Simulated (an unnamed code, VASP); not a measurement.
Two plane-wave programs on Cr

File POSCAR:

```
Cr
1.0
    0.0000000000      2.5562118997      2.5562118997
    2.5562118997      0.0000000000      2.5562118997
    2.5562118997      2.5562118997      0.0000000000
Cr
2
Direct
    1.0000000000      0.0000000000      0.0000000000
    0.5000000000      0.5000000000      0.5000000000
```

File INCAR.step1:

```
ALGO = Normal
EDIFF = 1E-5
ENCUT = 550
GGA = PE
GGA_COMPAT = False
ISMEAR = -1
ISPIN = 2
LASPH = True
LCHARG = False
LMAXMIX = 4
LREAL = False
LWAVE = True
MAGMOM = 3.171 -3.171
NBANDS = 23
NELM = 200
PREC = Accurate
SIGMA = 0.05
```

File INCAR.step2:

```
ALGO = Normal
EDIFF = 1E-6
ENCUT = 550
GGA_COMPAT = False
ISIF = 2
ISMEAR = -1
ISPIN = 2
ISTART = 1
LASPH = True
LCHARG = False
LMAXMIX = 4
LMIXTAU = True
LORBIT = 11
LREAL = False
LWAVE = False
MAGMOM = 3.171 -3.171
METAGGA = R2SCAN
NBANDS = 23
NELM = 200
PREC = Accurate
SIGMA = 0.05
```

Contents of KPOINTS:

```
k-points
0
Gamma
  12 12 12
```

Input for the unnamed code:

```yaml
crystal:
  lattice:
    - [0.0, 2.5562118997, 2.5562118997]
    - [2.5562118997, 0.0, 2.5562118997]
    - [2.5562118997, 2.5562118997, 0.0]
  atoms:
    - { symbol: Cr, position: [1.0, 0.0, 0.0], spin: 3.171 }
    - { symbol: Cr, position: [0.5, 0.5, 0.5], spin: -3.171 }
hamiltonian:
  xc: r2scan
  pseudopotentials:
    kind: paw
    paw:
      Cr: "pseudopotentials/Cr.paw"
basis:
  ecutwfc: 500
  fft_grid_basis: typed
kpoints:
  mp_grid: { grid: [12, 12, 12], shift: [0, 0, 0] }
magnetization:
  spin_polarized: true
scf:
  occupations: { method: fermi_dirac, width: 0.05 }
  lower_state_search: "off"
output:
  stress: true
```

Alike in both runs: task single point; functional r2SCAN; k mesh 12 × 12 × 12; occupations fermi-dirac, width 0.05 eV; collinear spin.

|  | VASP | unnamed code |
| --- | --- | --- |
| version | VASP 6.6.1 | unnamed code |
| potentials or method | VASP PAW PBE potentials, release 64 (Cr_pv) | plane waves (500 eV) with PAW, scalar-relativistic |
| plane-wave cutoff (eV) | 550 | 500 |
| valence electrons in the cell | 24 | 28 |

```tsv
	VASP	unnamed code	unnamed code less VASP
pressure (GPa)	-1.9	-2.1	-0.16
net moment per atom (μB)	0.00	0.00	0.000
size of the moment on the site where the two differ most (μB)	3.50	3.27	-0.226
```

VASP's potentials were made for PBE, not for r2SCAN. Site moments also hang on the region over which each program counts them. The functional is the same, so the differences come from potentials, cutoffs and numerics. VASP's potentials hold 24 valence electrons a cell and the unnamed code's 28, so a difference there can come from the potentials and not from the codes. The unnamed code's warnings: stability check not made.

Time and hardware:

|  | unnamed code | VASP |
| --- | --- | --- |
| wall time | 26 s | not given |
| run on | 1 thread | 1 core |
| processor | Intel Xeon Platinum 8259CL (Skylake/Cascade Lake) | Intel Xeon Platinum 8259CL (Skylake/Cascade Lake) |
| launch command | `dft run input.yaml --threads 1 --pin off --max-ram 3584MiB --backend cpu --events-out ev --progress --plain --runs-dir out` | `mpirun -np 1 vasp_std > vasp.out` |

Each run was timed once on a shared host, so it is rough. A time includes anything else that the run computed. The unnamed code was a development build. These times show the scale of the cost.
